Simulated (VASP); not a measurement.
The system is Zr4GePd.

```
CELL_PARAMETERS angstrom
0.00000 3.71256 3.71256
3.71256 0.00000 3.71256
3.71256 3.71256 0.00000
ATOMIC_POSITIONS crystal
Zr 0.87466 0.37511 0.37511
Zr 0.37511 0.37511 0.37511
Zr 0.37511 0.87466 0.37511
Zr 0.37511 0.37511 0.87466
Ge 0.75000 0.75000 0.75000
Pd 0.00000 0.00000 0.00000
```

The cell was generated, and may not be a known phase.

```yaml
Program: VASP 6.6.1
Task: relaxation of cell and atoms
Functional: PBE
Potentials_or_basis: VASP PAW PBE potentials, release 64 (Zr_sv, Ge_d, Pd)
Cutoff: 500 eV
k_mesh: 4 × 4 × 4
Occupations: gaussian, width 0.1 eV
Spin: no spin polarisation
```

At the start: pressure 25.1 GPa; volume 17.06 Å³/atom.

Problem. How do energy, volume and symmetry change on relaxing?

Solution. Over 5 steps the energy falls by 247.3 meV/atom and the volume is 20.74 Å³/atom (+21.6 %); space group F-43m (No. 216, to 0.1 Å) before and after.

Step by step:
| step | energy change (eV) | largest force (eV/Å) | pressure (GPa) | volume (Å³) |
| --- | --- | --- | --- | --- |
| 1 | 0.0000 | 0.2103 | 25.09 | 102.34 |
| 2 | -0.6586 | 0.1609 | -9.92 | 147.22 |
| 3 | -1.4832 | 0.0566 | -0.31 | 124.92 |
| 4 | -1.4837 | 0.0535 | 0.02 | 124.44 |
| 5 | -1.4838 | 0.0237 | 0.01 | 124.46 |

Final structure:
```
CELL_PARAMETERS angstrom
0.00000 3.96279 3.96279
3.96279 0.00000 3.96279
3.96279 3.96279 0.00000
ATOMIC_POSITIONS crystal
Zr 0.87380 0.37540 0.37540
Zr 0.37540 0.37540 0.37540
Zr 0.37540 0.87380 0.37540
Zr 0.37540 0.37540 0.87380
Ge 0.75000 0.75000 0.75000
Pd 0.00000 0.00000 0.00000
```

Caveat: the k points lie up to 0.34 Å⁻¹ apart in the final cell, too coarse for converged energies and pressures of a metal; the volume moved by over 15 % at a fixed basis, so the end points are rough.

Timing: the PBE cell relaxation behind this (6 atoms in its input) took 5.2 min of wall time on one MPI rank of Intel Xeon 8481C. Launch command: `mpirun -np 1 vasp_std > vasp.out`. The host was shared with other jobs.
